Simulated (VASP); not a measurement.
# BaTiO3 (Pm-3m) in VASP: single point with HSE06

Aim: the single point of BaTiO3 with HSE06.

All numbers are computed with VASP 6.6.1; they aren't measurements. Logs are shortened: lines on timing, memory, paths and dates and some standing lists are left out, and cuts for length are marked.

**1. The cell of the first run**

It takes space group Pm-3m (No. 221, cubic). Conventional cell: a = 3.960 Å, b = 3.960 Å, c = 3.960 Å, α = 90.00°, β = 90.00°, γ = 90.00°. Ba (site symmetry m-3m) has 12 O at 2.80 Å and 8 Ti at 3.43 Å within 3.7 Å. Within 2.6 Å of Ti (site symmetry m-3m) lie 6 O at 1.98 Å. Within 2.6 Å of O (site symmetry 4/mmm) lie 2 Ti at 1.98 Å.

**2. Single point, HSE06**

File POSCAR:

```
BaTiO3
1.0
    3.9600700500      0.0000000000      0.0000000000
    0.0000000000      3.9600700500      0.0000000000
    0.0000000000      0.0000000000      3.9600700500
Ba Ti O
1 1 3
Direct
    0.5000000000      0.5000000000      0.5000000000
    0.0000000000      0.0000000000      0.0000000000
    0.0000000000      0.0000000000      0.5000000000
    0.5000000000      0.0000000000      0.0000000000
    0.0000000000      0.5000000000      0.0000000000
```

File INCAR.step1:

```
SYSTEM = BaTiO3
PREC = Accurate
ENCUT = 1000
EDIFF = 1E-5
ISMEAR = -1
SIGMA = 0.1
LREAL = .False.
LASPH = .True.
NELM = 120
ALGO = Normal
ISIF = 2
LWAVE = .True.
NBANDS = 28
GGA = PE
GGA_COMPAT = .False.
```

File INCAR.step2:

```
SYSTEM = BaTiO3
PREC = Accurate
ENCUT = 1000
EDIFF = 1E-6
ISMEAR = -1
SIGMA = 0.1
LREAL = .False.
LASPH = .True.
NELM = 120
ALGO = Normal
ISIF = 2
LWAVE = .False.
LCHARG = .True.
GGA = PE
LHFCALC = .True.
HFSCREEN = 0.2079
PRECFOCK = Normal
LELF = .True.
LVHAR = .True.
NBANDS = 28
ISTART = 1
GGA_COMPAT = .False.
```

File KPOINTS:

```
Automatic mesh
0
Gamma
  2 2 2
  0 0 0
```

Potentials or basis: VASP PAW PBE potentials, release 64 (Ba_sv, Ti_sv, O_h).

Run with:

```console
cat potpaw_PBE.64/Ba_sv/POTCAR potpaw_PBE.64/Ti_sv/POTCAR potpaw_PBE.64/O_h/POTCAR > POTCAR
cp INCAR.step1 INCAR
mpirun -np 1 vasp_std > vasp.out
cp INCAR.step2 INCAR
mpirun -np 1 vasp_std > vasp.out
```

OUTCAR:

```text
SYSTEM = BaTiO3
   PREC = Accurate
   ENCUT = 1000
   EDIFF = 1E-6
   ISMEAR = -1
   LREAL = .False.
   LASPH = .True.
   NELM = 120
   ISIF = 2
   GGA = PE
   LHFCALC = .True.
   HFSCREEN = 0.2079
   PRECFOCK = Normal
   ISTART = 1

 ion  position               nearest neighbor table
   1  0.500  0.500  0.500-   3 2.80   4 2.80   5 2.80   4 2.80   5 2.80   3 2.80   4 2.80   4 2.80
                             3 2.80   5 2.80   5 2.80   3 2.80   2 3.43   2 3.43   2 3.43   2 3.43
   2  0.000  0.000  0.000-   3 1.98   4 1.98   5 1.98   3 1.98   5 1.98   4 1.98   1 3.43   1 3.43
                             1 3.43   1 3.43   1 3.43   1 3.43   1 3.43   1 3.43
   3  0.000  0.000  0.500-   2 1.98   2 1.98   1 2.80   1 2.80   1 2.80   1 2.80
   4  0.500  0.000  0.000-   2 1.98   2 1.98   1 2.80   1 2.80   1 2.80   1 2.80
   5  0.000  0.500  0.000-   2 1.98   2 1.98   1 2.80   1 2.80   1 2.80   1 2.80

  LATTYP: Found a simple cubic cell.
 ALAT       =     3.9600700500

  Lattice vectors:

 A1 = (   3.9600700500,   0.0000000000,   0.0000000000)
 A2 = (   0.0000000000,   3.9600700500,   0.0000000000)
 A3 = (   0.0000000000,   0.0000000000,   3.9600700500)

Analysis of symmetry for initial positions (statically):
=====================================================================
 Subroutine PRICEL returns:
 Original cell was already a primitive cell.

 Routine SETGRP: Setting up the symmetry group for a
 simple cubic supercell.

 Subroutine GETGRP returns: Found 48 space group operations
 (whereof 48 operations were pure point group operations)
 out of a pool of 48 trial point group operations.

The static configuration has the point symmetry O_h .

Analysis of symmetry for dynamics (positions and initial velocities):
=====================================================================
 Subroutine PRICEL returns:
 Original cell was already a primitive cell.

 Routine SETGRP: Setting up the symmetry group for a
 simple cubic supercell.

 Subroutine GETGRP returns: Found 48 space group operations
 (whereof 48 operations were pure point group operations)
 out of a pool of 48 trial point group operations.

The dynamic configuration has the point symmetry O_h .

 Subroutine INISYM returns: Found 48 space group operations
 (whereof 48 operations are pure point group operations),
 and found     1 'primitive' translations

----------------------------------------------------------------------------------------

                                     Primitive cell

  volume of cell :      62.1024

  direct lattice vectors                    reciprocal lattice vectors
     3.960070050  0.000000000  0.000000000     0.252520786  0.000000000  0.000000000
     0.000000000  3.960070050  0.000000000     0.000000000  0.252520786  0.000000000
     0.000000000  0.000000000  3.960070050     0.000000000  0.000000000  0.252520786

  length of vectors
     3.960070050  3.960070050  3.960070050     0.252520786  0.252520786  0.252520786

  position of ions in fractional coordinates (direct lattice)
     0.500000000  0.500000000  0.500000000
     0.000000000  0.000000000  0.000000000
     0.000000000  0.000000000  0.500000000
     0.500000000  0.000000000  0.000000000
     0.000000000  0.500000000  0.000000000

  ion indices of the primitive-cell ions
   primitive index   ion index
                 1           1
                 2           2
                 3           3
                 4           4
                 5           5

----------------------------------------------------------------------------------------

 KPOINTS: Automatic mesh

Automatic generation of k-mesh.
 Grid dimensions read from file:
 generate k-points for:    2    2    2

 Generating k-lattice:

  Cartesian coordinates                     Fractional coordinates (reciprocal lattice)
     0.126260393  0.000000000  0.000000000     0.500000000  0.000000000  0.000000000
     0.000000000  0.126260393  0.000000000     0.000000000  0.500000000  0.000000000
     0.000000000  0.000000000  0.126260393     0.000000000  0.000000000  0.500000000

  Length of vectors
     0.126260393  0.126260393  0.126260393

  Shift w.r.t. Gamma in fractional coordinates (k-lattice)
     0.000000000  0.000000000  0.000000000

 Subroutine IBZKPT returns following result:
 ===========================================

 Found      4 irreducible k-points:

 Following reciprocal coordinates:
            Coordinates               Weight
  0.000000  0.000000  0.000000      1.000000
  0.500000  0.000000  0.000000      3.000000
  0.500000  0.500000  0.000000      3.000000
  0.500000  0.500000  0.500000      1.000000
   k-points           NKPTS =      4   k-points in BZ     NKDIM =      8   number of bands    NBANDS=     28
   number of dos      NEDOS =    301   number of ions     NIONS =      5
   total plane-waves  NPLWV =  74088
   dimension x,y,z NGX =    42 NGY =   42 NGZ =   42
   dimension x,y,z NGXF=    84 NGYF=   84 NGZF=   84
   ions per type =               1   1   3
   NGX,Y,Z   is equivalent  to a cutoff of  17.63, 17.63, 17.63 a.u.
   NGXF,Y,Z  is equivalent  to a cutoff of  35.26, 35.26, 35.26 a.u.
 SYSTEM =  BaTiO3
   PREC   = accura    normal or accurate (medium, high low for compatibility)
   ISTART =      1    job   : 0-new  1-cont  2-samecut
   ICHARG =      0    charge: 1-file 2-atom 10-const
   ISPIN  =      1    spin polarized calculation?
   LNONCOLLINEAR =      F non collinear calculations
   LSORBIT =      F    spin-orbit coupling
   LASPH  =      T    aspherical Exc in radial PAW
   ENCUT  = 1000.0 eV  73.50 Ry    8.57 a.u.  10.21 10.21 10.21*2*pi/ulx,y,z
   NELM   =    120;   NELMIN=  2; NELMDL=  0     # of ELM steps
   EDIFF  = 0.1E-05   stopping-criterion for ELM
   LREAL  =      F    real-space projection
   EDIFFG = 0.1E-04   stopping-criterion for IOM
   NSW    =      0    number of steps for IOM
   IBRION =     -1    ionic relax: 0-MD 1-quasi-New 2-CG
   NFREE  =      0    steps in history (QN), initial steepest desc. (CG)
   ISIF   =      2    stress and relaxation
   ISYM   =      3    0-nonsym 1-usesym 2-fastsym
   POTIM  = 0.5000    time-step for ionic-motion
   TEBEG  =    0.0;   TEEND  =   0.0 temperature during run
   PSTRESS=    0.0 pullay stress
   NELECT =      40.0000    total number of electrons
   NUPDOWN=      -1.0000    fix difference up-down
   EMIN   =  10.00;   EMAX   =-10.00  energy-range for DOS
   EFERMI =   0.00;   METHOD = LEGACY
   ISMEAR =    -1;   SIGMA  =   0.10  broadening in eV -4-tet -1-fermi 0-gaus
   EFERMI_NEDOS =   21; number of points for ismear=-14 and -15
   IALGO  =     38    algorithm
   IMIX   =      1    mixing-type and parameters
     AMIX     =   0.40;   BMIX     =  1.00
     AMIX_MAG =   1.60;   BMIX_MAG =  1.00
  volume/ion in A,a.u.               =      12.42        83.82
  Fermi-wavevector in a.u.,A,eV,Ry     =   1.413813  2.671719 27.196238  1.998867
  Thomas-Fermi vector in A             =   2.535420
   LORBIT       =      0    0 simple, 1 ext, 2 COOP (PROOUT), +10 PAW based schemes
   GGA     = PE    functional components
   LHFCALC =     T    Hartree Fock is set to
   PRECFOCK=normal    Normal, Fast or Accurate (Low or Medium for compatibility)
   ENCUT4O =  -1.0   cutoff for four orbital integrals eV
   NKREDX  =     1    reduce k-point grid by
   NKREDY  =     1    reduce k-point grid by
   NKREDZ  =     1    reduce k-point grid by
   AEXX    =    0.2500 exact exchange contribution
   HFSCREEN=    0.2079 screening length (either q_TF or 0.3 A-1)
   HFSCREENC=   0.2079 screening length for correlation (either q_TF or 0.3 A-1)
   ENCUTFOCK=  -1.0 apply spherical cutoff to Coloumb kernel
   IVDW    =     0    specifies the selected vdW correction
   LEPSILON=     F    determine dielectric tensor
   LRPA    =     F    only Hartree local field effects (RPA)
 non-spin polarized calculation
  energy-cutoff  :     1000.00
  volume of cell :       62.10
 maximum number of plane-waves:      4484
 NGX is ok and might be reduce to    42

 number of electron      39.9999990 magnetization

 Free energy of the ion-electron system (eV)
  ---------------------------------------------------
  ext. energy  EPLUGINS =         0.00000000
  ---------------------------------------------------
  free energy    TOTEN  =       -47.78996685 eV

  energy without entropy =      -47.78996511  energy(sigma->0) =      -47.78996598

 E-fermi :   4.9745     XC(G=0):  -9.3916

 val. band max:        3.5130786037   @ k =   0.5000   0.5000   0.5000
 cond. band min:       6.4032398330   @ k =   0.0000   0.0000   0.0000
 fundamental gap:      2.8901612294
 Fermi energy:         4.9745294160

 k-point     1 :       0.0000    0.0000    0.0000
  band No.  band energies     occupation
      1     -57.8729      2.00000
      2     -32.4146      2.00000
      3     -32.4146      2.00000
      4     -32.4146      2.00000
      5     -22.6154      2.00000
      6     -15.0826      2.00000
[... 20 lines left out ...]
     27      10.0893      0.00000
     28      12.8803      0.00000

 k-point     2 :       0.5000    0.0000    0.0000
  band No.  band energies     occupation
      1     -57.8719      2.00000
      2     -32.4676      2.00000
      3     -32.4091      2.00000
      4     -32.4090      2.00000
      5     -22.4452      2.00000
      6     -15.3831      2.00000
[... 20 lines left out ...]
     27      12.9632      0.00000
     28      13.4913      0.00000

 k-point     3 :       0.5000    0.5000    0.0000
  band No.  band energies     occupation
      1     -57.8708      2.00000
      2     -32.4620      2.00000
      3     -32.4620      2.00000
      4     -32.4035      2.00000
      5     -22.3410      2.00000
      6     -14.7483      2.00000
[... 20 lines left out ...]
     27      13.6506      0.00000
     28      15.4576      0.00000

 k-point     4 :       0.5000    0.5000    0.5000
  band No.  band energies     occupation
      1     -57.8697      2.00000
      2     -32.4569      2.00000
      3     -32.4569      2.00000
      4     -32.4569      2.00000
      5     -22.2546      2.00000
      6     -14.0812      2.00000
[... 20 lines left out ...]
     27      13.0700      0.00000
     28      13.0700      0.00000

------------------------ aborting loop because EDIFF is reached ----------------------------------------

  FORCE on cell =-STRESS in cart. coord.  units (eV):
  Direction    XX          YY          ZZ          XY          YZ          ZX
  --------------------------------------------------------------------------------------
  -------------------------------------------------------------------------------------
  Total        2.4543980      2.4543980      2.4543980      0.0000000      0.0000000     -0.0000000
  in kB       63.3208827     63.3208827     63.3208827      0.0000000      0.0000000     -0.0000000
  external PRESSURE =      63.3208827 kB  Pullay stress =       0.0000000 kB

 VOLUME and BASIS-vectors are now :
 -----------------------------------------------------------------------------
  energy-cutoff  :     1000.00
  volume of cell :       62.10
      direct lattice vectors                 reciprocal lattice vectors
     3.960070050  0.000000000  0.000000000     0.252520786  0.000000000  0.000000000
     0.000000000  3.960070050  0.000000000     0.000000000  0.252520786  0.000000000
     0.000000000  0.000000000  3.960070050     0.000000000  0.000000000  0.252520786

 POSITION                                       TOTAL-FORCE (eV/Angst)
 -----------------------------------------------------------------------------------
      1.98004      1.98004      1.98004         0.000000      0.000000      0.000000
      0.00000      0.00000      0.00000         0.000000      0.000000      0.000000
      0.00000      0.00000      1.98004         0.000000      0.000000      0.000000
      1.98004      0.00000      0.00000         0.000000      0.000000      0.000000
      0.00000      1.98004      0.00000         0.000000      0.000000      0.000000
 -----------------------------------------------------------------------------------
    total drift:                                0.000005      0.000012     -0.000004

  FREE ENERGIE OF THE ION-ELECTRON SYSTEM (eV)
  ---------------------------------------------------
  free  energy   TOTEN  =       -47.7899668492 eV

  energy  without entropy=      -47.7899651119  energy(sigma->0) =      -47.78996598
```

Wall time 11 min (1 thread of Intel Xeon Platinum 8259CL at 2.50GHz (Skylake/Cascade Lake), shared host); peak memory 0.39 GiB.

What came out:

* Free energy: -47.7900 eV
* Pressure: 6.3 GPa
* Band gap on the k mesh: 2.89 eV (least direct gap 3.04 eV)

Levels at points of the mesh, in eV from the valence-band top:
```
           k point  band 17  band 18  band 19  band 20  band 21  band 22  band 23  band 24
(0.00, 0.00, 0.00)    -1.26    -0.15    -0.15    -0.15     2.89     2.89     2.89     5.21
(0.50, 0.00, 0.00)    -2.03    -2.03    -0.84    -0.84     3.06     4.91     4.91     5.23
(0.50, 0.50, 0.00)    -2.03    -0.93    -0.93    -0.09     4.92     4.92     5.42     6.22
(0.50, 0.50, 0.50)    -2.59     0.00     0.00     0.00     5.72     5.72     5.72     8.44
```

Caveat: the k points lie up to 0.79 Å⁻¹ apart; the PAW data sets were made with another functional, which shifts forces and pressure a little; spin-orbit coupling is left out, which moves the levels of the heavy elements. A k mesh can miss the band edges.
